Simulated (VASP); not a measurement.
# SrTiO3 (R-3m) in VASP: notebook, part 2 of 2

VASP 6.6.1.

## (4) Electric field gradients, PBEsol (equal xy, yz and zx shear strains of +3 %)

File INCAR:

```
SYSTEM = SrTiO3
PREC = Accurate
ENCUT = 520
EDIFF = 1E-8
ISMEAR = -1
SIGMA = 0.05
LREAL = .False.
LASPH = .True.
NELM = 80
ALGO = Normal
ISIF = 2
LWAVE = .False.
LCHARG = .False.
GGA = PS
LEFG = .True.
NBANDS = 28
```

File KPOINTS:

```
regular mesh
0
Gamma
  7 7 7
  0 0 0
```

File POSCAR:

```
SrTiO3
1.0
    3.9050000000      0.0585750000      0.0585750000
    0.0585750000      3.9050000000      0.0585750000
    0.0585750000      0.0585750000      3.9050000000
Sr Ti O
1 1 3
Direct
    0.0000000000      0.0000000000      0.0000000000
    0.5000000000      0.5000000000      0.5000000000
    0.0000000000      0.5000000000      0.5000000000
    0.5000000000      0.0000000000      0.5000000000
    0.5000000000      0.5000000000      0.0000000000
```

Potentials or basis: VASP PAW PBE potentials, release 64 (Sr_sv, Ti_sv, O).

Launch:

```bash
cat potpaw_PBE.64/Sr_sv/POTCAR potpaw_PBE.64/Ti_sv/POTCAR potpaw_PBE.64/O/POTCAR > POTCAR
mpirun -np 1 vasp_std > vasp.out
```

OUTCAR:

```text
SYSTEM = SrTiO3
   PREC = Accurate
   ENCUT = 520
   EDIFF = 1E-8
   ISMEAR = -1
   LREAL = .False.
   LASPH = .True.
   NELM = 80
   ISIF = 2
   GGA = PS

 ion  position               nearest neighbor table
   1  0.000  0.000  0.000-   3 2.72   4 2.72   3 2.72   5 2.72   4 2.72   5 2.72   3 2.80   3 2.80
                             4 2.80   5 2.80   4 2.80   5 2.80   2 3.35   2 3.35   2 3.35   2 3.35
   2  0.500  0.500  0.500-   3 1.95   4 1.95   5 1.95   5 1.95   4 1.95   3 1.95   1 3.35   1 3.35
                             1 3.35   1 3.35   1 3.35   1 3.35   1 3.48   1 3.48
   3  0.000  0.500  0.500-   2 1.95   2 1.95   1 2.72   1 2.72   1 2.80   1 2.80
   4  0.500  0.000  0.500-   2 1.95   2 1.95   1 2.72   1 2.72   1 2.80   1 2.80
   5  0.500  0.500  0.000-   2 1.95   2 1.95   1 2.72   1 2.72   1 2.80   1 2.80

  LATTYP: Found a trigonal (rhomboedric) cell.
 ALAT       =     3.9058785262
 COS(alpha) =     0.0302114049

  Lattice vectors:

 A1 = (   3.9050000000,   0.0585750000,   0.0585750000)
 A2 = (   0.0585750000,   3.9050000000,   0.0585750000)
 A3 = (   0.0585750000,   0.0585750000,   3.9050000000)

[... 958 lines left out ...]
      1.98179      1.98179      0.05858         0.000000      0.000000     -0.000000
 -----------------------------------------------------------------------------------
    total drift:                                0.000000      0.000000     -0.000000

  FREE ENERGIE OF THE ION-ELECTRON SYSTEM (eV)
  ---------------------------------------------------
  free  energy   TOTEN  =       -41.9600663639 eV

  energy  without entropy=      -41.9600663620  energy(sigma->0) =      -41.96006636

 Electric field gradients (V/A^2)
---------------------------------------------------------------------
 ion       V_xx      V_yy      V_zz      V_xy      V_xz      V_yz
---------------------------------------------------------------------
   1      -0.000    -0.000     0.000     9.656     9.656     9.656
   2      -0.000    -0.000    -0.000    -5.849    -5.849    -5.849
   3       9.489    -4.744    -4.744     4.311     4.311    -1.264
   4      -4.744     9.489    -4.744     4.311    -1.264     4.311
   5      -4.744    -4.744     9.489    -1.264     4.311     4.311
---------------------------------------------------------------------

 Electric field gradients after diagonalization (V/A^2)
 (convention: |V_zz| > |V_xx| > |V_yy|)
----------------------------------------------------------------------
 ion       V_xx      V_yy      V_zz     asymmetry (V_yy - V_xx)/ V_zz
----------------------------------------------------------------------
   1      -9.656    -9.656    19.313       0.000
   2       5.849     5.849   -11.698       0.000
   3      -8.120    -3.480    11.600       0.400
   4      -8.120    -3.480    11.600       0.400
   5      -8.120    -3.480    11.600       0.400
----------------------------------------------------------------------

           NMR quadrupolar parameters

 Cq : quadrupolar parameter    Cq=e*Q*V_zz/h
 eta: asymmetry parameters     (V_yy - V_xx)/ V_zz
 Q  : nuclear electric quadrupole moment in mb (millibarn)
----------------------------------------------------------------------
 ion       Cq(MHz)       eta       Q (mb)
----------------------------------------------------------------------
   1       0.047       0.000       1.000
   2      -0.028       0.000       1.000
   3       0.028       0.400       1.000
   4       0.028       0.400       1.000
   5       0.028       0.400       1.000
----------------------------------------------------------------------
```

stdout:

```text
POSCAR found type information on POSCAR SrTiO
 POSCAR found :  3 types and       5 ions
 scaLAPACK will be used
 -----------------------------------------------------------------------------
[... 20 lines left out ...]
     0.0000403    -1.2543004     0.2875345    -0.1757739    -1.2543004     0.3044492
     0.0000555    -1.2543004     0.2875345    -0.1757739    -1.2543004     0.3044493
     0.0000765    -1.2543003     0.2875345    -0.1757739    -1.2543003     0.3044493
[... 12 lines left out ...]
     0.0000293    -3.9227302    -3.9227302     1.8395193     1.0367794     3.1861408
     0.0000403    -3.9227296    -3.9227296     1.8395187     1.0367792     3.1861399
     0.0000555    -3.9227284    -3.9227284     1.8395179     1.0367788     3.1861384
     0.0000765    -3.9227265    -3.9227265     1.8395164     1.0367783     3.1861358

ion   5
```

It took 87 s on 1 thread of Intel Xeon Platinum 8275CL at 3.00GHz (Skylake/Cascade Lake), shared host; peak memory 0.22 GiB.

Results:

* Free energy: -41.9601 eV
* Pressure: -1.1 GPa
* Band gap on the k mesh: 1.77 eV (least direct gap 2.00 eV)
* Largest electric field gradient by atom: Sr +19.3; Ti -11.7; O +11.6 V/Å²

Stress tensor (GPa, compression positive):
```
-1.07 -3.33 -3.33
-3.33 -1.07 -3.33
-3.33 -3.33 -1.07
```

Electric field gradients, principal values (V/Å²):
| atom | least | middle | greatest (by size) |
| --- | --- | --- | --- |
| 1 Sr | -9.656 | -9.656 | 19.313 |
| 2 Ti | 5.849 | 5.849 | -11.698 |
| 3 O | -3.480 | -8.120 | 11.600 |
| 4 O | -3.480 | -8.120 | 11.600 |
| 5 O | -3.480 | -8.120 | 11.600 |

Caveat: the cell differs from its parent crystal (equal xy, yz and zx shear strains of +3 %); without QUAD_EFG the Cq values of the log hold for a quadrupole moment of 1 mb, not for the nuclei; the PAW data sets were made with another functional, which shifts forces and pressure a little. A k mesh can miss the band edges.

## (5) Electric field gradients, PBEsol (equal xy, yz and zx shear strains of +3 %)

File INCAR:

```
PREC = Accurate
ENCUT = 520
EDIFF = 1E-8
ISMEAR = -1
SIGMA = 0.05
LREAL = F
LASPH = T
NELM = 80
ALGO = Normal
ISIF = 2
LWAVE = F
LCHARG = F
GGA = PS
LEFG = T
NBANDS = 28
```

File KPOINTS:

```
Automatic mesh
0
Gamma
  7 7 7
```

POSCAR is that of step 4.

Potentials or basis: VASP PAW PBE potentials, release 64 (Sr_sv, Ti_sv, O).

Launch:

```bash
cat potpaw_PBE.64/Sr_sv/POTCAR potpaw_PBE.64/Ti_sv/POTCAR potpaw_PBE.64/O/POTCAR > POTCAR
mpirun -np 1 vasp_std > vasp.out
```

OUTCAR:

```text
PREC = Accurate
   ENCUT = 520
   EDIFF = 1E-8
   ISMEAR = -1
   LREAL = F
   LASPH = T
   NELM = 80
   ISIF = 2
   GGA = PS

 ion  position               nearest neighbor table
   1  0.000  0.000  0.000-   3 2.72   4 2.72   3 2.72   5 2.72   4 2.72   5 2.72   3 2.80   3 2.80
                             4 2.80   5 2.80   4 2.80   5 2.80   2 3.35   2 3.35   2 3.35   2 3.35
   2  0.500  0.500  0.500-   3 1.95   4 1.95   5 1.95   5 1.95   4 1.95   3 1.95   1 3.35   1 3.35
                             1 3.35   1 3.35   1 3.35   1 3.35   1 3.48   1 3.48
   3  0.000  0.500  0.500-   2 1.95   2 1.95   1 2.72   1 2.72   1 2.80   1 2.80
   4  0.500  0.000  0.500-   2 1.95   2 1.95   1 2.72   1 2.72   1 2.80   1 2.80
   5  0.500  0.500  0.000-   2 1.95   2 1.95   1 2.72   1 2.72   1 2.80   1 2.80

  LATTYP: Found a trigonal (rhomboedric) cell.
 ALAT       =     3.9058785262
 COS(alpha) =     0.0302114049

  Lattice vectors:

 A1 = (   3.9050000000,   0.0585750000,   0.0585750000)
 A2 = (   0.0585750000,   3.9050000000,   0.0585750000)
 A3 = (   0.0585750000,   0.0585750000,   3.9050000000)

Analysis of symmetry for initial positions (statically):
=====================================================================
 Subroutine PRICEL returns:
[... 956 lines left out ...]
 -----------------------------------------------------------------------------------
    total drift:                                0.000000      0.000000     -0.000000

  FREE ENERGIE OF THE ION-ELECTRON SYSTEM (eV)
  ---------------------------------------------------
  free  energy   TOTEN  =       -41.9600663639 eV

  energy  without entropy=      -41.9600663620  energy(sigma->0) =      -41.96006636

 Electric field gradients (V/A^2)
---------------------------------------------------------------------
 ion       V_xx      V_yy      V_zz      V_xy      V_xz      V_yz
---------------------------------------------------------------------
   1      -0.000    -0.000     0.000     9.656     9.656     9.656
   2      -0.000    -0.000    -0.000    -5.849    -5.849    -5.849
   3       9.489    -4.744    -4.744     4.311     4.311    -1.264
   4      -4.744     9.489    -4.744     4.311    -1.264     4.311
   5      -4.744    -4.744     9.489    -1.264     4.311     4.311
---------------------------------------------------------------------

 Electric field gradients after diagonalization (V/A^2)
 (convention: |V_zz| > |V_xx| > |V_yy|)
----------------------------------------------------------------------
 ion       V_xx      V_yy      V_zz     asymmetry (V_yy - V_xx)/ V_zz
----------------------------------------------------------------------
   1      -9.656    -9.656    19.313       0.000
   2       5.849     5.849   -11.698       0.000
   3      -8.120    -3.480    11.600       0.400
   4      -8.120    -3.480    11.600       0.400
   5      -8.120    -3.480    11.600       0.400
----------------------------------------------------------------------

           NMR quadrupolar parameters

 Cq : quadrupolar parameter    Cq=e*Q*V_zz/h
 eta: asymmetry parameters     (V_yy - V_xx)/ V_zz
 Q  : nuclear electric quadrupole moment in mb (millibarn)
----------------------------------------------------------------------
 ion       Cq(MHz)       eta       Q (mb)
----------------------------------------------------------------------
   1       0.047       0.000       1.000
   2      -0.028       0.000       1.000
   3       0.028       0.400       1.000
   4       0.028       0.400       1.000
   5       0.028       0.400       1.000
----------------------------------------------------------------------
```

Run time: 86 s. Hardware: 1 thread of Intel Xeon Platinum 8275CL at 3.00GHz (Skylake/Cascade Lake), shared host; peak memory 0.22 GiB.

What came out:

```
Free energy                             : -41.9601 eV
Pressure                                : -1.1 GPa
Band gap on the k mesh                  : 1.77 eV (least direct gap 2.00 eV)
Largest electric field gradient by atom : Sr +19.3; Ti -11.7; O +11.6 V/Å²
```

Electric field gradients, principal values (V/Å²):
| atom | least | middle | greatest (by size) |
| --- | --- | --- | --- |
| 1 Sr | -9.656 | -9.656 | 19.313 |
| 2 Ti | 5.849 | 5.849 | -11.698 |
| 3 O | -3.480 | -8.120 | 11.600 |
| 4 O | -3.480 | -8.120 | 11.600 |
| 5 O | -3.480 | -8.120 | 11.600 |

Caveat: the cell differs from its parent crystal (equal xy, yz and zx shear strains of +3 %); without QUAD_EFG the Cq values of the log hold for a quadrupole moment of 1 mb, not for the nuclei; the PAW data sets were made with another functional, which shifts forces and pressure a little.
